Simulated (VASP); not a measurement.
# CeGeHO (P4/nmm) in VASP: single point with r2SCAN

Aim: the single point of CeGeHO with r2SCAN.

Everything below comes from runs of VASP 6.6.1. Logs are shortened: lines on timing, memory, paths and dates and some standing lists are left out, and cuts for length are marked.

**1. The cell of the first run**

Symmetry: P4/nmm, No. 129, tetragonal system. Conventional cell: a = 3.937 Å, b = 3.937 Å, c = 7.538 Å, α = 90.00°, β = 90.00°, γ = 90.00°. Ce (site symmetry 4mm) has 4 H at 2.35 Å and 4 Ge at 3.05 Å and 4 O at 3.17 Å within 3.2 Å. Within 3.3 Å of H (site symmetry -4m2) lie 4 Ce at 2.35 Å and 4 H at 2.78 Å and 4 Ge at 3.21 Å. Ge (site symmetry 4mm) has 4 O at 2.33 Å and 4 Ce at 3.05 Å and 4 H at 3.21 Å within 3.3 Å. O (site symmetry -4m2) has 4 Ge at 2.33 Å and 4 O at 2.78 Å and 4 Ce at 3.17 Å within 3.2 Å.

**2. Single point, r2SCAN**

The input, POSCAR:

```
CeGeHO
1.0
    3.9371430000      0.0000000000      0.0000000000
    0.0000000000      3.9371430000      0.0000000000
    0.0000000000      0.0000000000      7.5380690000
Ce H Ge O
2 2 2 2
Direct
    0.2500000000      0.2500000000      0.6709000000
    0.7500000000      0.7500000000      0.3291000000
    0.2500000000      0.7500000000      0.5000000000
    0.7500000000      0.2500000000      0.5000000000
    0.2500000000      0.2500000000      0.1643000000
    0.7500000000      0.7500000000      0.8357000000
    0.7500000000      0.2500000000      0.0000000000
    0.2500000000      0.7500000000      0.0000000000
```

The input, INCAR.step1:

```
ALGO = Normal ; EDIFF = 1E-4
ENCUT = 520 ; GGA = PE
ISMEAR = -1 ; LASPH = T
LCHARG = F ; LREAL = F
LWAVE = T ; NBANDS = 43
NELM = 100 ; PREC = Accurate
SIGMA = 0.1
```

The input, INCAR.step2:

```
ALGO = Normal ; EDIFF = 1E-6
ENCUT = 520 ; ISIF = 2
ISMEAR = -1 ; ISTART = 1
LASPH = T ; LCHARG = T
LELF = T ; LMIXTAU = T
LREAL = F ; LVHAR = T
LWAVE = F ; METAGGA = R2SCAN
NBANDS = 43 ; NELM = 100
PREC = Accurate ; SIGMA = 0.1
```

The input, KPOINTS:

```
k-points
0
Gamma
  6 6 3
```

Potentials or basis: VASP PAW PBE potentials, release 64 (Ce, H, Ge_d, O).

Run with:

```console
$ cat potpaw_PBE.64/Ce/POTCAR potpaw_PBE.64/H/POTCAR potpaw_PBE.64/Ge_d/POTCAR potpaw_PBE.64/O/POTCAR > POTCAR
$ cp INCAR.step1 INCAR
$ mpirun -np 1 vasp_std > vasp.out
$ cp INCAR.step2 INCAR
$ mpirun -np 1 vasp_std > vasp.out
```

OUTCAR:

```text
EDIFF = 1E-6
   ENCUT = 520
   ISIF = 2
   ISMEAR = -1
   ISTART = 1
   LASPH = T
   LREAL = F
   METAGGA = R2SCAN
   NELM = 100
   PREC = Accurate

 ion  position               nearest neighbor table
   1  0.250  0.250  0.671-
   2  0.750  0.750  0.329-
   3  0.250  0.750  0.500-
   4  0.750  0.250  0.500-
   5  0.250  0.250  0.164-   7 2.33   8 2.33   8 2.33   7 2.33
   6  0.750  0.750  0.836-   7 2.33   8 2.33   7 2.33   8 2.33
   7  0.750  0.250  0.000-   5 2.33   6 2.33   6 2.33   5 2.33
   8  0.250  0.750  0.000-   5 2.33   6 2.33   5 2.33   6 2.33

  LATTYP: Found a simple tetragonal cell.
 ALAT       =     3.9371430000
 C/A-ratio  =     1.9146038130

  Lattice vectors:

 A1 = (   3.9371430000,   0.0000000000,   0.0000000000)
 A2 = (   0.0000000000,   3.9371430000,   0.0000000000)
 A3 = (   0.0000000000,   0.0000000000,   7.5380690000)

Analysis of symmetry for initial positions (statically):
=====================================================================
 Subroutine PRICEL returns:
 Original cell was already a primitive cell.

 Routine SETGRP: Setting up the symmetry group for a
 simple tetragonal supercell.

 Subroutine GETGRP returns: Found 16 space group operations
 (whereof  4 operations were pure point group operations)
 out of a pool of 16 trial point group operations.

The static configuration has the point symmetry C_2h.
 The point group associated with its full space group is D_4h.

Analysis of symmetry for dynamics (positions and initial velocities):
=====================================================================
 Subroutine PRICEL returns:
 Original cell was already a primitive cell.

 Routine SETGRP: Setting up the symmetry group for a
 simple tetragonal supercell.

 Subroutine GETGRP returns: Found 16 space group operations
 (whereof  4 operations were pure point group operations)
 out of a pool of 16 trial point group operations.

The dynamic configuration has the point symmetry C_2h.
 The point group associated with its full space group is D_4h.

 Subroutine INISYM returns: Found 16 space group operations
[... 101 lines left out ...]
   LASPH  =      T    aspherical Exc in radial PAW
   ENCUT  =  520.0 eV  38.22 Ry    6.18 a.u.   7.32  7.32 14.02*2*pi/ulx,y,z
   NELM   =    100;   NELMIN=  2; NELMDL=  0     # of ELM steps
   EDIFF  = 0.1E-05   stopping-criterion for ELM
   LREAL  =      F    real-space projection
   EDIFFG = 0.1E-04   stopping-criterion for IOM
   NSW    =      0    number of steps for IOM
   IBRION =     -1    ionic relax: 0-MD 1-quasi-New 2-CG
   NFREE  =      0    steps in history (QN), initial steepest desc. (CG)
   ISIF   =      2    stress and relaxation
   ISYM   =      2    0-nonsym 1-usesym 2-fastsym
   POTIM  = 0.5000    time-step for ionic-motion
   TEBEG  =    0.0;   TEEND  =   0.0 temperature during run
   PSTRESS=    0.0 pullay stress
   NELECT =      66.0000    total number of electrons
   NUPDOWN=      -1.0000    fix difference up-down
   EMIN   =  10.00;   EMAX   =-10.00  energy-range for DOS
   EFERMI =   0.00;   METHOD = LEGACY
   ISMEAR =    -1;   SIGMA  =   0.10  broadening in eV -4-tet -1-fermi 0-gaus
   EFERMI_NEDOS =   21; number of points for ismear=-14 and -15
   IALGO  =     38    algorithm
   IMIX   =      4    mixing-type and parameters
     AMIX     =   0.40;   BMIX     =  1.00
     AMIX_MAG =   1.60;   BMIX_MAG =  1.00
  volume/ion in A,a.u.               =      14.61        98.57
  Fermi-wavevector in a.u.,A,eV,Ry     =   1.353262  2.557295 24.916605  1.831319
  Thomas-Fermi vector in A             =   2.480532
   LORBIT       =      0    0 simple, 1 ext, 2 COOP (PROOUT), +10 PAW based schemes
   METAGGA = R2SCAN    functional components
   LHFCALC =     F    Hartree Fock is set to
   AEXX    =    0.0000 exact exchange contribution
   IVDW    =     0    specifies the selected vdW correction
   LEPSILON=     F    determine dielectric tensor
   LRPA    =     F    only Hartree local field effects (RPA)
 non-spin polarized calculation
  energy-cutoff  :      520.00
  volume of cell :      116.85
 maximum number of plane-waves:      3181
 NGX is ok and might be reduce to    30
   NGX = 15   NGY = 15   NGZ = 29

 number of electron      66.0000034 magnetization

 Free energy of the ion-electron system (eV)
  ---------------------------------------------------
  ext. energy  EPLUGINS =         0.00000000
  ---------------------------------------------------
  free energy    TOTEN  =      -112.83073936 eV

  energy without entropy =     -112.37842576  energy(sigma->0) =     -112.60458256

 E-fermi :   7.4148     XC(G=0): -11.7691

 val. band max:        7.4057640662   @ k =   0.3333   0.1667   0.0000
 cond. band min:       7.4159275680   @ k =   0.5000   0.3333   0.0000
 fundamental gap:      0.0101635019
 Fermi energy:         7.4147728038

 k-point     1 :       0.0000    0.0000    0.0000
  band No.  band energies     occupation
      1     -28.7831      2.00000
      2     -28.6792      2.00000
      3     -18.5374      2.00000
      4     -18.5331      2.00000
      5     -18.5301      2.00000
      6     -18.5301      2.00000
[... 909 lines left out ...]
     42       8.0249      0.00447
     43       8.0253      0.00445

------------------------ aborting loop because EDIFF is reached ----------------------------------------

  FORCE on cell =-STRESS in cart. coord.  units (eV):
  Direction    XX          YY          ZZ          XY          YZ          ZX
  --------------------------------------------------------------------------------------
  -------------------------------------------------------------------------------------
  Total       -0.6269819     -0.6269819     -6.4279918     -0.0000000     -0.0000000      0.0000000
  in kB       -8.5969240     -8.5969240    -88.1380443     -0.0000000     -0.0000000      0.0000000
  external PRESSURE =     -35.1106308 kB  Pullay stress =       0.0000000 kB

 VOLUME and BASIS-vectors are now :
 -----------------------------------------------------------------------------
  energy-cutoff  :      520.00
  volume of cell :      116.85
      direct lattice vectors                 reciprocal lattice vectors
     3.937143000  0.000000000  0.000000000     0.253991283  0.000000000  0.000000000
     0.000000000  3.937143000  0.000000000     0.000000000  0.253991283  0.000000000
     0.000000000  0.000000000  7.538069000     0.000000000  0.000000000  0.132659969

 POSITION                                       TOTAL-FORCE (eV/Angst)
 -----------------------------------------------------------------------------------
      0.98429      0.98429      5.05729        -0.000000     -0.000000      1.045236
      2.95286      2.95286      2.48078         0.000000      0.000000     -1.045236
      0.98429      2.95286      3.76903         0.000000     -0.000000     -0.000000
      2.95286      0.98429      3.76903        -0.000000     -0.000000     -0.000000
      0.98429      0.98429      1.23850         0.000000      0.000000     -0.516541
      2.95286      2.95286      6.29956        -0.000000     -0.000000      0.516541
      2.95286      0.98429      0.00000         0.000000      0.000000     -0.000000
      0.98429      2.95286      0.00000         0.000000     -0.000000     -0.000000
 -----------------------------------------------------------------------------------
    total drift:                                0.000000      0.000000     -0.000000

  FREE ENERGIE OF THE ION-ELECTRON SYSTEM (eV)
  ---------------------------------------------------
  free  energy   TOTEN  =      -112.8307393566 eV

  energy  without entropy=     -112.3784257615  energy(sigma->0) =     -112.60458256
```

OUTCAR.step1:

```text
EDIFF = 1E-4
   ENCUT = 520
   GGA = PE
   ISMEAR = -1
   LASPH = T
[... 1159 lines left out ...]
      0.98429      0.98429      1.23850         0.000000     -0.000000     -0.559722
      2.95286      2.95286      6.29956        -0.000000      0.000000      0.559722
      2.95286      0.98429      0.00000        -0.000000     -0.000000      0.000000
      0.98429      2.95286      0.00000        -0.000000     -0.000000      0.000000
 -----------------------------------------------------------------------------------
    total drift:                                0.000000      0.000000     -0.000000

  FREE ENERGIE OF THE ION-ELECTRON SYSTEM (eV)
  ---------------------------------------------------
  free  energy   TOTEN  =       -42.2018534311 eV

  energy  without entropy=      -41.7124375596  energy(sigma->0) =      -41.95714550
```

Wall time 13 min (1 thread of Intel Xeon Platinum 8259CL at 2.50GHz (Skylake/Cascade Lake), shared host); peak memory 0.3 GiB.

Results:

```
Free energy            : -112.8307 eV
Pressure               : -3.5 GPa
Largest force          : 1.045 eV/Å
Band gap on the k mesh : zero (bands 33 and 34 overlap by 0.64 eV)
```

Forces in eV/Å, atoms in the order of the input:
```
Ce   0.000  0.000  1.045
Ce   0.000  0.000 -1.045
H    0.000  0.000  0.000
H    0.000  0.000  0.000
Ge   0.000  0.000 -0.517
Ge   0.000  0.000  0.517
O    0.000  0.000  0.000
O    0.000  0.000  0.000
```

Caveat: the stress differs along the axes, from -9 to -1 GPa; the PAW data sets were made with another functional, which shifts forces and pressure a little; spin-orbit coupling is left out, which moves the levels of the heavy elements; the run has no spin polarisation; semilocal functionals describe open f shells poorly, which spoils levels, moments and volumes.
